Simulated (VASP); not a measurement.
# CdAs2C (P3m1) in VASP: settings compared

CdAs2C is run at these levels: r2SCAN, LDA; tasks: single point.

Everything below comes from runs of VASP 6.6.1. Logs are shortened: lines on timing, memory, paths and dates and some standing lists are left out, and cuts for length are marked.

**1. The cell of the first run**

It takes space group P3m1 (No. 156, trigonal). The conventional cell has a = 3.035 Å, b = 3.035 Å, c = 9.248 Å, α = 90.00°, β = 90.00°, γ = 120.00°. Within 4.0 Å of Cd (site symmetry 3m) lie 6 Cd at 3.03 Å and 4 As at 3.09 to 3.70 Å. Within 2.6 Å of C (site symmetry 3m) lie 4 As at 1.98 Å. Within 2.6 Å of As (site symmetry 3m) lie 3 C at 1.98 Å. As (site symmetry 3m) has 1 C at 1.98 Å within 2.6 Å.

**2. Single point, r2SCAN**

The input, POSCAR:

```
CdAs2C
1.0
    3.0347229467      0.0000000000      0.0000000000
   -1.5173614734      2.6281471653      0.0000000000
    0.0000000000      0.0000000000      9.2479045142
Cd C As
1 1 2
Direct
    0.3333333333      0.6666666667      0.0836718612
    0.6666666667      0.3333333333      0.5175185980
    0.3333333333      0.6666666667      0.4176920638
    0.6666666667      0.3333333333      0.7311174770
```

The input, INCAR.step1:

```
PREC = Accurate
ENCUT = 660
ISMEAR = -1
SIGMA = 0.02
LREAL = False
LASPH = True
NELM = 120
NBANDS = 21
GGA = PE
ALGO = Normal
EDIFF = 1E-5
LWAVE = True
LCHARG = False
GGA_COMPAT = False
```

The input, INCAR.step2:

```
PREC = Accurate
ENCUT = 660
EDIFF = 1E-6
ISMEAR = -1
SIGMA = 0.02
LREAL = False
LASPH = True
NELM = 120
ALGO = Normal
ISIF = 2
LWAVE = False
LCHARG = False
METAGGA = R2SCAN
LMIXTAU = True
NBANDS = 21
ISTART = 1
GGA_COMPAT = False
```

The input, KPOINTS:

```
regular mesh
0
Gamma
  9 9 2
```

Potentials or basis: VASP PAW PBE potentials, release 64 (Cd, C, As).

Command:

```
$ cat potpaw_PBE.64/Cd/POTCAR potpaw_PBE.64/C/POTCAR potpaw_PBE.64/As/POTCAR > POTCAR
$ cp INCAR.step1 INCAR
$ mpirun -np 1 vasp_std > vasp.out
$ cp INCAR.step2 INCAR
$ mpirun -np 1 vasp_std > vasp.out
```

OUTCAR:

```text
PREC = Accurate
   ENCUT = 660
   EDIFF = 1E-6
   ISMEAR = -1
   LREAL = False
   LASPH = True
   NELM = 120
   ISIF = 2
   METAGGA = R2SCAN
   ISTART = 1

 ion  position               nearest neighbor table
   1  0.333  0.667  0.084-   3 3.09
   2  0.667  0.333  0.518-   4 1.98   3 1.98   3 1.98   3 1.98
   3  0.333  0.667  0.418-   2 1.98   2 1.98   2 1.98   1 3.09
   4  0.667  0.333  0.731-   2 1.98

  LATTYP: Found a hexagonal cell.
 ALAT       =     3.0347229467
 C/A-ratio  =     3.0473636891

  Lattice vectors:

 A1 = (   3.0347229467,   0.0000000000,   0.0000000000)
 A2 = (  -1.5173614734,   2.6281471653,   0.0000000000)
 A3 = (   0.0000000000,   0.0000000000,   9.2479045142)

Analysis of symmetry for initial positions (statically):
=====================================================================
 Subroutine PRICEL returns:
 Original cell was already a primitive cell.

 Routine SETGRP: Setting up the symmetry group for a
 hexagonal supercell.

 Subroutine GETGRP returns: Found  6 space group operations
 (whereof  6 operations were pure point group operations)
 out of a pool of 24 trial point group operations.

The static configuration has the point symmetry C_3v.

Analysis of symmetry for dynamics (positions and initial velocities):
=====================================================================
 Subroutine PRICEL returns:
 Original cell was already a primitive cell.

 Routine SETGRP: Setting up the symmetry group for a
 hexagonal supercell.

 Subroutine GETGRP returns: Found  6 space group operations
 (whereof  6 operations were pure point group operations)
 out of a pool of 24 trial point group operations.

The dynamic configuration has the point symmetry C_3v.

 Subroutine INISYM returns: Found  6 space group operations
 (whereof  6 operations are pure point group operations),
 and found     1 'primitive' translations

----------------------------------------------------------------------------------------

                                     Primitive cell

  volume of cell :      73.7585

  direct lattice vectors                    reciprocal lattice vectors
     3.034722947  0.000000000  0.000000000     0.329519372  0.190248098  0.000000000
    -1.517361473  2.628147165  0.000000000     0.000000000  0.380496196  0.000000000
     0.000000000  0.000000000  9.247904514     0.000000000  0.000000000  0.108132604

  length of vectors
     3.034722947  3.034722947  9.247904514     0.380496196  0.380496196  0.108132604

  position of ions in fractional coordinates (direct lattice)
     0.333333333  0.666666667  0.083671861
     0.666666667  0.333333333  0.517518598
     0.333333333  0.666666667  0.417692064
     0.666666667  0.333333333  0.731117477

  ion indices of the primitive-cell ions
   primitive index   ion index
                 1           1
                 2           2
                 3           3
                 4           4

----------------------------------------------------------------------------------------

 KPOINTS: regular mesh

Automatic generation of k-mesh.
 Grid dimensions read from file:
 generate k-points for:    9    9    2

 Generating k-lattice:

  Cartesian coordinates                     Fractional coordinates (reciprocal lattice)
     0.036613264  0.021138678  0.000000000     0.111111111  0.000000000  0.000000000
     0.000000000  0.042277355  0.000000000     0.000000000  0.111111111  0.000000000
     0.000000000  0.000000000  0.054066302     0.000000000  0.000000000  0.500000000

  Length of vectors
     0.042277355  0.042277355  0.054066302

  Shift w.r.t. Gamma in fractional coordinates (k-lattice)
     0.000000000  0.000000000  0.000000000

 Subroutine IBZKPT returns following result:
 ===========================================

 Found     24 irreducible k-points:

 Following reciprocal coordinates:
            Coordinates               Weight
  0.000000  0.000000  0.000000      1.000000
  0.111111  0.000000  0.000000      6.000000
  0.222222  0.000000  0.000000      6.000000
  0.333333  0.000000  0.000000      6.000000
  0.444444  0.000000  0.000000      6.000000
  0.111111  0.111111  0.000000      6.000000
[... 16 lines left out ...]
  0.333333  0.222222  0.500000     12.000000
  0.333333  0.333333  0.500000      2.000000
   k-points           NKPTS =     24   k-points in BZ     NKDIM =     24   number of bands    NBANDS=     21
   number of dos      NEDOS =    301   number of ions     NIONS =      4
   total plane-waves  NPLWV =  62720
   dimension x,y,z NGX =    28 NGY =   28 NGZ =   80
   dimension x,y,z NGXF=    56 NGYF=   56 NGZF=  160
   ions per type =               1   1   2
   NGX,Y,Z   is equivalent  to a cutoff of  15.34, 15.34, 14.38 a.u.
   NGXF,Y,Z  is equivalent  to a cutoff of  30.68, 30.68, 28.76 a.u.
 SYSTEM =  unknown system
   PREC   = accura    normal or accurate (medium, high low for compatibility)
   ISTART =      1    job   : 0-new  1-cont  2-samecut
   ICHARG =      0    charge: 1-file 2-atom 10-const
   ISPIN  =      1    spin polarized calculation?
   LNONCOLLINEAR =      F non collinear calculations
   LSORBIT =      F    spin-orbit coupling
   LASPH  =      T    aspherical Exc in radial PAW
   ENCUT  =  660.0 eV  48.51 Ry    6.96 a.u.   6.36  6.36 19.37*2*pi/ulx,y,z
   NELM   =    120;   NELMIN=  2; NELMDL=  0     # of ELM steps
   EDIFF  = 0.1E-05   stopping-criterion for ELM
   LREAL  =      F    real-space projection
   EDIFFG = 0.1E-04   stopping-criterion for IOM
   NSW    =      0    number of steps for IOM
   IBRION =     -1    ionic relax: 0-MD 1-quasi-New 2-CG
   NFREE  =      0    steps in history (QN), initial steepest desc. (CG)
   ISIF   =      2    stress and relaxation
   ISYM   =      2    0-nonsym 1-usesym 2-fastsym
   POTIM  = 0.5000    time-step for ionic-motion
   TEBEG  =    0.0;   TEEND  =   0.0 temperature during run
   PSTRESS=    0.0 pullay stress
   NELECT =      26.0000    total number of electrons
   NUPDOWN=      -1.0000    fix difference up-down
   EMIN   =  10.00;   EMAX   =-10.00  energy-range for DOS
   EFERMI =   0.00;   METHOD = LEGACY
   ISMEAR =    -1;   SIGMA  =   0.02  broadening in eV -4-tet -1-fermi 0-gaus
   EFERMI_NEDOS =   21; number of points for ismear=-14 and -15
   IALGO  =     38    algorithm
   IMIX   =      4    mixing-type and parameters
     AMIX     =   0.40;   BMIX     =  1.00
     AMIX_MAG =   1.60;   BMIX_MAG =  1.00
  volume/ion in A,a.u.               =      18.44       124.44
  Fermi-wavevector in a.u.,A,eV,Ry     =   1.156455  2.185382 18.196258  1.337387
  Thomas-Fermi vector in A             =   2.293075
   LORBIT       =      0    0 simple, 1 ext, 2 COOP (PROOUT), +10 PAW based schemes
   METAGGA = R2SCAN    functional components
   LHFCALC =     F    Hartree Fock is set to
   AEXX    =    0.0000 exact exchange contribution
   IVDW    =     0    specifies the selected vdW correction
   LEPSILON=     F    determine dielectric tensor
   LRPA    =     F    only Hartree local field effects (RPA)
 non-spin polarized calculation
  energy-cutoff  :      660.00
  volume of cell :       73.76
 maximum number of plane-waves:      2863
 NGX is ok and might be reduce to    28
   NGX = 13   NGY = 13   NGZ = 39

 number of electron      26.0000002 magnetization

 Free energy of the ion-electron system (eV)
  ---------------------------------------------------
  ext. energy  EPLUGINS =         0.00000000
  ---------------------------------------------------
  free energy    TOTEN  =       -57.55464407 eV

  energy without entropy =      -57.55203579  energy(sigma->0) =      -57.55333993

 E-fermi :   4.6825     XC(G=0): -10.8438

 val. band max:        4.6747067137   @ k =   0.3333   0.2222   0.0000
 cond. band min:       4.7184591233   @ k =   0.2222   0.0000   0.5000
 fundamental gap:      0.0437524096
 Fermi energy:         4.6824606248

 k-point     1 :       0.0000    0.0000    0.0000
  band No.  band energies     occupation
      1     -14.0677      2.00000
      2      -9.5276      2.00000
      3      -5.0221      2.00000
      4      -4.4834      2.00000
      5      -4.4526      2.00000
      6      -4.4526      2.00000
[... 13 lines left out ...]
     20      15.3520      0.00000
     21      16.8546      0.00000

 k-point     2 :       0.1111    0.0000    0.0000
  band No.  band energies     occupation
      1     -13.8262      2.00000
      2      -9.2947      2.00000
      3      -4.9256      2.00000
      4      -4.5029      2.00000
      5      -4.3506      2.00000
      6      -4.2537      2.00000
[... 13 lines left out ...]
     20      15.0954      0.00000
     21      15.6808      0.00000

 k-point     3 :       0.2222    0.0000    0.0000
  band No.  band energies     occupation
      1     -13.1120      2.00000
      2      -8.6248      2.00000
      3      -4.8289      2.00000
      4      -4.5094      2.00000
      5      -4.2582      2.00000
      6      -4.0836      2.00000
[... 13 lines left out ...]
     20      13.5394      0.00000
     21      13.9258      0.00000

 k-point     4 :       0.3333    0.0000    0.0000
  band No.  band energies     occupation
      1     -11.9736      2.00000
      2      -7.6834      2.00000
      3      -4.9641      2.00000
      4      -4.8806      2.00000
      5      -4.4701      2.00000
      6      -4.1626      2.00000
[... 13 lines left out ...]
     20      10.9745      0.00000
     21      13.3256      0.00000

 k-point     5 :       0.4444    0.0000    0.0000
  band No.  band energies     occupation
      1     -10.6608      2.00000
      2      -7.5699      2.00000
      3      -5.8819      2.00000
      4      -5.0740      2.00000
      5      -4.6034      2.00000
      6      -4.0746      2.00000
[... 13 lines left out ...]
     20      10.9537      0.00000
     21      13.2725      0.00000
[... 382 lines left out ...]
     20      11.3062      0.00000
     21      12.6239      0.00000

 k-point    22 :       0.2222    0.2222    0.5000
  band No.  band energies     occupation
      1     -11.3148      2.00000
      2      -7.2673      2.00000
      3      -5.0410      2.00000
      4      -4.6315      2.00000
      5      -4.5005      2.00000
      6      -4.3773      2.00000
[... 13 lines left out ...]
     20      11.3750      0.00000
     21      12.4996      0.00000

 k-point    23 :       0.3333    0.2222    0.5000
  band No.  band energies     occupation
      1     -10.0534      2.00000
      2      -7.4473      2.00000
      3      -5.4525      2.00000
      4      -4.6388      2.00000
      5      -4.5391      2.00000
      6      -4.2582      2.00000
[... 13 lines left out ...]
     20      11.1899      0.00000
     21      12.2490      0.00000

 k-point    24 :       0.3333    0.3333    0.5000
  band No.  band energies     occupation
      1      -9.3559      2.00000
      2      -7.8001      2.00000
      3      -5.2104      2.00000
      4      -4.4307      2.00000
      5      -4.4214      2.00000
      6      -4.2708      2.00000
[... 13 lines left out ...]
     20      11.5343      0.00000
     21      12.8367      0.00000

------------------------ aborting loop because EDIFF is reached ----------------------------------------

  FORCE on cell =-STRESS in cart. coord.  units (eV):
  Direction    XX          YY          ZZ          XY          YZ          ZX
  --------------------------------------------------------------------------------------
  -------------------------------------------------------------------------------------
  Total        0.0866880      0.0866880      0.1900959     -0.0000000      0.0000000      0.0000000
  in kB        1.8830315      1.8830315      4.1292500     -0.0000000      0.0000000      0.0000000
  external PRESSURE =       2.6317710 kB  Pullay stress =       0.0000000 kB

 VOLUME and BASIS-vectors are now :
 -----------------------------------------------------------------------------
  energy-cutoff  :      660.00
  volume of cell :       73.76
      direct lattice vectors                 reciprocal lattice vectors
     3.034722947  0.000000000  0.000000000     0.329519372  0.190248098  0.000000000
    -1.517361473  2.628147165  0.000000000     0.000000000  0.380496196  0.000000000
     0.000000000  0.000000000  9.247904514     0.000000000  0.000000000  0.108132604

 POSITION                                       TOTAL-FORCE (eV/Angst)
 -----------------------------------------------------------------------------------
     -0.00000      1.75210      0.77379         0.000000      0.000000      0.022835
      1.51736      0.87605      4.78596        -0.000000     -0.000000      0.117374
     -0.00000      1.75210      3.86278         0.000000      0.000000     -0.102585
      1.51736      0.87605      6.76130        -0.000000      0.000000     -0.037623
 -----------------------------------------------------------------------------------
    total drift:                                0.000000     -0.000000     -0.000450

  FREE ENERGIE OF THE ION-ELECTRON SYSTEM (eV)
  ---------------------------------------------------
  free  energy   TOTEN  =       -57.5546440738 eV

  energy  without entropy=      -57.5520357901  energy(sigma->0) =      -57.55333993
```

It took 3 min on 1 thread of Intel Xeon 8481C, shared host; peak memory 0.28 GiB.

What came out:

```
Free energy            : -57.5546 eV
Pressure               : 0.3 GPa
Largest force          : 0.117 eV/Å
Band gap on the k mesh : zero (bands 13 and 14 overlap by 2.73 eV)
```

Forces in eV/Å, atoms in the order of the input:
```
Cd   0.000  0.000  0.023
C    0.000  0.000  0.117
As   0.000  0.000 -0.103
As   0.000  0.000 -0.038
```

Caveat: the PAW data sets were made with another functional, which shifts forces and pressure a little.

(Part 1 of 2 ends here.)

The gap in the log of VASP goes by the Fermi energy; the results here count the filled bands.